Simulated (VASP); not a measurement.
# SnO in VASP: further runs

Runs on SnO. Level: PBE+D3(BJ). Tasks: single point.

Program: VASP 6.6.1. These are calculated values, not measurements. Logs are shortened: lines on timing, memory, paths and dates and some standing lists are left out, and cuts for length are marked.

### Step 1. The cell of the first run

The cell holds a slab with vacuum, 4 atoms: a = 3.744 Å, b = 3.744 Å, c = 30.635 Å, α = 90.00°, β = 90.00°, γ = 90.00°.

### Step 2. Single point, PBE+D3(BJ) (biaxial strain -0.020, then relaxed in part)

The input, INCAR:

```
SYSTEM = SnO
PREC = Accurate ; ENCUT = 1000
EDIFF = 1E-6 ; ISMEAR = 0
SIGMA = 0.02 ; LREAL = .FALSE.
LASPH = .TRUE. ; NELM = 120
ALGO = Normal ; ISIF = 2
LWAVE = .FALSE. ; LCHARG = .TRUE.
LDIPOL = .TRUE. ; IDIPOL = 3
DIPOL = 0.5 0.5 0.500 ; GGA = PE
IVDW = 12 ; LELF = .TRUE.
LVHAR = .TRUE. ; LVACPOTAV = .TRUE.
NBANDS = 28 ; GGA_COMPAT = .FALSE.
NELMDL = -8
```

The input, KPOINTS:

```
Automatic mesh
0
G
  6 6 1
  0 0 0
```

The input, POSCAR:

```
SnO
1.0
    3.7441479531     -0.0000141770      0.0000000000
    0.0000141770      3.7441479531      0.0000000000
    0.0000000000      0.0000000000     30.6349243850
Sn O
2 2
Direct
    0.7500000000      0.2500000000      0.4606422316
    0.2500000000      0.7500000000      0.5393577684
    0.2500000000      0.2500000000      0.5000000000
    0.7500000000      0.7500000000      0.5000000000
```

Potentials or basis: VASP PAW PBE potentials, release 64 (Sn_d, O_h).

Command:

```bash
$ cat potpaw_PBE.64/Sn_d/POTCAR potpaw_PBE.64/O_h/POTCAR > POTCAR
$ mpirun -np 1 vasp_std > vasp.out
```

OUTCAR:

```text
SYSTEM = SnO
   PREC = Accurate
   ENCUT = 1000
   EDIFF = 1E-6
   ISMEAR = 0
   LREAL = .FALSE.
   LASPH = .TRUE.
   NELM = 120
   ISIF = 2
   GGA = PE
   IVDW = 12
   NELMDL = -8
 IVDW          = 12

 ion  position               nearest neighbor table
   1  0.750  0.250  0.461-   3 2.23   4 2.23   4 2.23   3 2.23   2 3.58   2 3.58   2 3.58   2 3.58

   2  0.250  0.750  0.539-   3 2.23   4 2.23   3 2.23   4 2.23   1 3.58   1 3.58   1 3.58   1 3.58

   3  0.250  0.250  0.500-   1 2.23   2 2.23   2 2.23   1 2.23
   4  0.750  0.750  0.500-   1 2.23   2 2.23   1 2.23   2 2.23

  LATTYP: Found a simple tetragonal cell.
 ALAT       =     3.7441479531
 C/A-ratio  =     8.1820816828

  Lattice vectors:

 A1 = (   3.7441479531,  -0.0000141770,   0.0000000000)
 A2 = (   0.0000141770,   3.7441479531,   0.0000000000)
 A3 = (   0.0000000000,   0.0000000000,  30.6349243850)

Analysis of symmetry for initial positions (statically):
=====================================================================
 Subroutine PRICEL returns:
 Original cell was already a primitive cell.

 Routine SETGRP: Setting up the symmetry group for a
 simple tetragonal supercell.

 Subroutine GETGRP returns: Found 16 space group operations
 (whereof  4 operations were pure point group operations)
 out of a pool of 16 trial point group operations.

The static configuration has the point symmetry C_2h.
 The point group associated with its full space group is D_4h.

Analysis of symmetry for dynamics (positions and initial velocities):
=====================================================================
 Subroutine PRICEL returns:
 Original cell was already a primitive cell.

 Routine SETGRP: Setting up the symmetry group for a
 simple tetragonal supercell.

 Subroutine GETGRP returns: Found 16 space group operations
 (whereof  4 operations were pure point group operations)
 out of a pool of 16 trial point group operations.

The dynamic configuration has the point symmetry C_2h.
 The point group associated with its full space group is D_4h.

 Subroutine INISYM returns: Found 16 space group operations
 (whereof  4 operations are pure point group operations),
 and found     1 'primitive' translations

----------------------------------------------------------------------------------------

                                     Primitive cell

  volume of cell :     429.4601

  direct lattice vectors                    reciprocal lattice vectors
     3.744147953 -0.000014177  0.000000000     0.267083463 -0.000001011  0.000000000
     0.000014177  3.744147953  0.000000000     0.000001011  0.267083463  0.000000000
     0.000000000  0.000000000 30.634924385     0.000000000  0.000000000  0.032642483

  length of vectors
     3.744147953  3.744147953 30.634924385     0.267083463  0.267083463  0.032642483

  position of ions in fractional coordinates (direct lattice)
     0.750000000  0.250000000  0.460642232
     0.250000000  0.750000000  0.539357768
     0.250000000  0.250000000  0.500000000
     0.750000000  0.750000000  0.500000000

  ion indices of the primitive-cell ions
   primitive index   ion index
                 1           1
                 2           2
                 3           3
                 4           4

----------------------------------------------------------------------------------------

 KPOINTS: Automatic mesh

Automatic generation of k-mesh.
 Grid dimensions read from file:
 generate k-points for:    6    6    1

 Generating k-lattice:

  Cartesian coordinates                     Fractional coordinates (reciprocal lattice)
     0.044513910 -0.000000169  0.000000000     0.166666667  0.000000000  0.000000000
     0.000000169  0.044513910  0.000000000    -0.000000000  0.166666667  0.000000000
     0.000000000  0.000000000  0.032642483     0.000000000  0.000000000  1.000000000

  Length of vectors
     0.044513910  0.044513910  0.032642483

  Shift w.r.t. Gamma in fractional coordinates (k-lattice)
     0.000000000  0.000000000  0.000000000

 Subroutine IBZKPT returns following result:
 ===========================================

 Found     10 irreducible k-points:

 Following reciprocal coordinates:
            Coordinates               Weight
  0.000000  0.000000  0.000000      1.000000
  0.166667  0.000000  0.000000      4.000000
  0.333333  0.000000  0.000000      4.000000
  0.500000  0.000000  0.000000      2.000000
  0.166667  0.166667  0.000000      4.000000
  0.333333  0.166667  0.000000      8.000000
  0.500000  0.166667  0.000000      4.000000
  0.333333  0.333333  0.000000      4.000000
  0.500000  0.333333  0.000000      4.000000
  0.500000  0.500000  0.000000      1.000000
   k-points           NKPTS =     10   k-points in BZ     NKDIM =     10   number of bands    NBANDS=     28
   number of dos      NEDOS =    301   number of ions     NIONS =      4
   total plane-waves  NPLWV = 512000
   dimension x,y,z NGX =    40 NGY =   40 NGZ =  320
   dimension x,y,z NGXF=    80 NGYF=   80 NGZF=  640
   ions per type =               2   2
   NGX,Y,Z   is equivalent  to a cutoff of  17.76, 17.76, 17.37 a.u.
   NGXF,Y,Z  is equivalent  to a cutoff of  35.52, 35.52, 34.73 a.u.
 SYSTEM =  SnO
   PREC   = accura    normal or accurate (medium, high low for compatibility)
   ISTART =      0    job   : 0-new  1-cont  2-samecut
   ICHARG =      2    charge: 1-file 2-atom 10-const
   ISPIN  =      1    spin polarized calculation?
   LNONCOLLINEAR =      F non collinear calculations
   LSORBIT =      F    spin-orbit coupling
   LASPH  =      T    aspherical Exc in radial PAW
   ENCUT  = 1000.0 eV  73.50 Ry    8.57 a.u.   9.65  9.65 78.99*2*pi/ulx,y,z
   NELM   =    120;   NELMIN=  2; NELMDL= -8     # of ELM steps
   EDIFF  = 0.1E-05   stopping-criterion for ELM
   LREAL  =      F    real-space projection
   EDIFFG = 0.1E-04   stopping-criterion for IOM
   NSW    =      0    number of steps for IOM
   IBRION =     -1    ionic relax: 0-MD 1-quasi-New 2-CG
   NFREE  =      0    steps in history (QN), initial steepest desc. (CG)
   ISIF   =      2    stress and relaxation
   ISYM   =      2    0-nonsym 1-usesym 2-fastsym
   POTIM  = 0.5000    time-step for ionic-motion
   TEBEG  =    0.0;   TEEND  =   0.0 temperature during run
   PSTRESS=    0.0 pullay stress
   NELECT =      40.0000    total number of electrons
   NUPDOWN=      -1.0000    fix difference up-down
   EMIN   =  10.00;   EMAX   =-10.00  energy-range for DOS
   EFERMI =   0.00;   METHOD = LEGACY
   ISMEAR =     0;   SIGMA  =   0.02  broadening in eV -4-tet -1-fermi 0-gaus
   EFERMI_NEDOS =   21; number of points for ismear=-14 and -15
   IALGO  =     38    algorithm
   IMIX   =      4    mixing-type and parameters
     AMIX     =   0.40;   BMIX     =  1.00
     AMIX_MAG =   1.60;   BMIX_MAG =  1.00
  volume/ion in A,a.u.               =     107.37       724.53
  Fermi-wavevector in a.u.,A,eV,Ry     =   0.742085  1.402338  7.492602  0.550691
  Thomas-Fermi vector in A             =   1.836880
   LORBIT       =      0    0 simple, 1 ext, 2 COOP (PROOUT), +10 PAW based schemes
   GGA     = PE    functional components
   LHFCALC =     F    Hartree Fock is set to
   AEXX    =    0.0000 exact exchange contribution
   IVDW    =    12    specifies the selected vdW correction
   LEPSILON=     F    determine dielectric tensor
   LRPA    =     F    only Hartree local field effects (RPA)
 non-spin polarized calculation
 Gauss-broadening in eV      SIGMA  =   0.02
  energy-cutoff  :     1000.00
  volume of cell :      429.46
 maximum number of plane-waves:     30945
 NGX is ok and might be reduce to    40

 number of electron      39.9999997 magnetization

 dipolmoment           0.000000      0.000000     -0.000000 electrons x Angstroem

 Free energy of the ion-electron system (eV)
  ---------------------------------------------------
  ext. energy  EPLUGINS =         0.00000000
  ---------------------------------------------------
  free energy    TOTEN  =       -22.54085338 eV

  energy without entropy =      -22.54085338  energy(sigma->0) =      -22.54085338

 E-fermi :  -3.5156     XC(G=0):  -2.1432

 val. band max:       -3.6180430072   @ k =   0.1667   0.1667   0.0000
 cond. band min:      -0.4637947843   @ k =   0.3333   0.3333   0.0000
 fundamental gap:      3.1542482229
 Fermi energy:        -3.5156225944

 k-point     1 :       0.0000    0.0000    0.0000
  band No.  band energies     occupation
      1     -24.1454      2.00000
      2     -23.7672      2.00000
      3     -23.7055      2.00000
      4     -23.7055      2.00000
      5     -23.6928      2.00000
      6     -23.6622      2.00000
[... 20 lines left out ...]
     27       2.1929      0.00000
     28       2.3294      0.00000

 k-point     2 :       0.1667    0.0000    0.0000
  band No.  band energies     occupation
      1     -24.1342      2.00000
      2     -23.7725      2.00000
      3     -23.7140      2.00000
      4     -23.7089      2.00000
      5     -23.7070      2.00000
      6     -23.6992      2.00000
[... 20 lines left out ...]
     27       2.4531      0.00000
     28       2.5775      0.00000

 k-point     3 :       0.3333    0.0000    0.0000
  band No.  band energies     occupation
      1     -24.1035      2.00000
      2     -23.9217      2.00000
      3     -23.7161      2.00000
      4     -23.7123      2.00000
      5     -23.7115      2.00000
      6     -23.7062      2.00000
[... 20 lines left out ...]
     27       3.1554      0.00000
     28       3.3601      0.00000

 k-point     4 :       0.5000    0.0000    0.0000
  band No.  band energies     occupation
      1     -24.0415      2.00000
      2     -24.0415      2.00000
      3     -23.7186      2.00000
      4     -23.7186      2.00000
      5     -23.7037      2.00000
      6     -23.7037      2.00000
[... 144 lines left out ...]
     27       4.2296      0.00000
     28       4.2852      0.00000

 k-point     9 :       0.5000    0.3333    0.0000
  band No.  band energies     occupation
      1     -24.0842      2.00000
      2     -24.0842      2.00000
      3     -23.7186      2.00000
      4     -23.7186      2.00000
      5     -23.6877      2.00000
      6     -23.6877      2.00000
[... 20 lines left out ...]
     27       4.2062      0.00000
     28       4.2062      0.00000

 k-point    10 :       0.5000    0.5000    0.0000
  band No.  band energies     occupation
      1     -24.1016      2.00000
      2     -24.1016      2.00000
      3     -23.7222      2.00000
      4     -23.7222      2.00000
      5     -23.6751      2.00000
      6     -23.6751      2.00000
[... 20 lines left out ...]
     27       4.2554      0.00000
     28       4.2554      0.00000

------------------------ aborting loop because EDIFF is reached ----------------------------------------

 Edisp (eV)   -0.57018

 E8    (eV) :    -0.2578

  FORCE on cell =-STRESS in cart. coord.  units (eV):
  Direction    XX          YY          ZZ          XY          YZ          ZX
  --------------------------------------------------------------------------------------
  -------------------------------------------------------------------------------------
  Total       1.59322     1.59322     0.21469    -0.00000     0.00000     0.00000
  in kB       5.94379     5.94379     0.80092    -0.00000     0.00000     0.00000
  external pressure =        4.23 kB  Pullay stress =        0.00 kB

 VOLUME and BASIS-vectors are now :
 -----------------------------------------------------------------------------
  energy-cutoff  :     1000.00
  volume of cell :      429.46
      direct lattice vectors                 reciprocal lattice vectors
     3.744147953 -0.000014177  0.000000000     0.267083463 -0.000001011  0.000000000
     0.000014177  3.744147953  0.000000000     0.000001011  0.267083463  0.000000000
     0.000000000  0.000000000 30.634924385     0.000000000  0.000000000  0.032642483

 POSITION                                       TOTAL-FORCE (eV/Angst)
 -----------------------------------------------------------------------------------
      2.80811      0.93603     14.11174         0.000000      0.000000     -0.089665
      0.93605      2.80811     16.52318        -0.000000      0.000000      0.089665
      0.93604      0.93603     15.31746         0.000000     -0.000000      0.000000
      2.80812      2.80810     15.31746        -0.000000      0.000000     -0.000000
 -----------------------------------------------------------------------------------
    total drift:                                0.000000     -0.000000      0.000000

  FREE ENERGIE OF THE ION-ELECTRON SYSTEM (eV)
  ---------------------------------------------------
  free  energy   TOTEN  =       -23.1110356082 eV

  energy  without entropy=      -23.1110356082  energy(sigma->0) =      -23.11103561

 vacuum level on the upper side and lower side of the slab         1.904         1.904
```

Wall time 5.9 min (1 thread of Intel Xeon 6975P-C (Granite Rapids), shared host); peak memory 1.1 GiB.

What came out:

```
Free energy                : -23.1110 eV
Largest force              : 0.090 eV/Å
Band gap on the k mesh     : 3.15 eV (least direct gap 3.29 eV)
Dispersion energy per atom : -0.143 eV
```

Forces on the atoms (eV/Å):
```
Sn   0.000  0.000 -0.090
Sn   0.000  0.000  0.090
O    0.000  0.000  0.000
O    0.000  0.000  0.000
```

Caveat: the cell differs from its parent crystal (biaxial strain -0.020, then relaxed in part); spin-orbit coupling is left out, which moves the levels of the heavy elements.

(Part 1 of 2 ends here.)
